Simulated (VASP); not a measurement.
Here is a VASP 6.6.1 calculation.

Contents of INCAR:

```
ALGO = Normal
EDIFF = 1E-6
ENCUT = 520
GGA = PE
GGA_COMPAT = False
ISIF = 2
ISMEAR = -1
LASPH = True
LCHARG = False
LREAL = False
LWAVE = False
NBANDS = 104
NELECT = 172.0
NELM = 120
PREC = Accurate
SIGMA = 0.01
```

The input KPOINTS:

```
k-points
0
Gamma
  1 1 1
```

The input POSCAR:

```
Hf7InO15
1.0
    0.0000000000      5.0697034800      5.1017273300
    5.2943205200      0.0000000000      5.1017273300
    5.2943205200      5.0697034800      0.0000000000
Hf In O
7 1 15
Direct
    0.2420087287      0.0137432776      0.0200705044
    0.2570146029      0.4817340123      0.9944996178
    0.7887653369      0.9755216227      0.5017349903
    0.2323284139      0.0288527339      0.4883358250
    0.7193349815      0.5142266326     -0.0051890725
    0.2520312166      0.4949894988      0.4686308526
    0.7450323596      1.0052961904      1.0017757200
    0.7328889525      0.4849401470      0.5368519753
    0.0134395578      0.3476207030      0.0586605170
    0.5847718192      0.8281890338      0.3960052656
    0.3846210674      0.4554138311      0.6799171292
    0.9180747429      0.9868773197      0.1601831911
    0.1183252694      0.3767309805      0.3503406022
    0.6222207920      0.8644652870      0.8771089085
    0.3450151911      0.6538608111      0.1109132491
    0.8535966926      0.1381170296      0.6167889087
    0.1394927505      0.8520835672      0.4109544326
    0.6281639561      0.3559045123      0.9095589168
    0.3873779197      0.1100326309      0.1233841023
    0.8915299157      0.6003365655      0.6409269687
    0.2428780900      0.1249683037      0.7033867200
    0.0509584867      0.7846028290      0.8733200276
    0.5863432051      0.2933966771      0.3433405562
```

Potentials or basis: VASP PAW PBE potentials, release 64 (Hf_pv, In_d, O).

Run with:

```sh
$ cat potpaw_PBE.64/Hf_pv/POTCAR potpaw_PBE.64/In_d/POTCAR potpaw_PBE.64/O/POTCAR > POTCAR
$ mpirun -np 1 vasp_gam > vasp.out
```

**Question.** Predict the largest force.

**Answer.** 0.384 eV/Å.

Forces on the atoms (eV/Å):
```
Hf   0.035  0.003 -0.033
Hf  -0.078  0.008 -0.062
Hf  -0.060  0.052  0.099
Hf  -0.034 -0.075  0.058
Hf  -0.105 -0.086 -0.047
Hf  -0.048 -0.031  0.015
Hf   0.016 -0.062  0.088
In  -0.035 -0.016  0.009
O   -0.038 -0.032  0.035
O    0.376 -0.010  0.076
O    0.057 -0.112 -0.084
O   -0.010 -0.037  0.029
O   -0.120  0.072  0.069
O   -0.020  0.078 -0.032
O   -0.007  0.043 -0.011
O   -0.096  0.052 -0.111
O    0.029 -0.039 -0.006
O    0.072  0.067 -0.077
O   -0.051 -0.034 -0.010
O    0.056  0.083  0.073
O   -0.023  0.009 -0.030
O    0.061  0.072 -0.061
O    0.024 -0.003  0.010
```

Caveat: the k points lie up to 1.06 Å⁻¹ apart, too coarse for converged energies, forces and pressures; the cell carries a net charge on a neutralising background, which shifts energy and pressure.

Cost: the PBE single point behind this (23 atoms in its input) took 90 s on one MPI rank of Intel Xeon (Emerald Rapids). The host was shared with other jobs, which can slow a run.
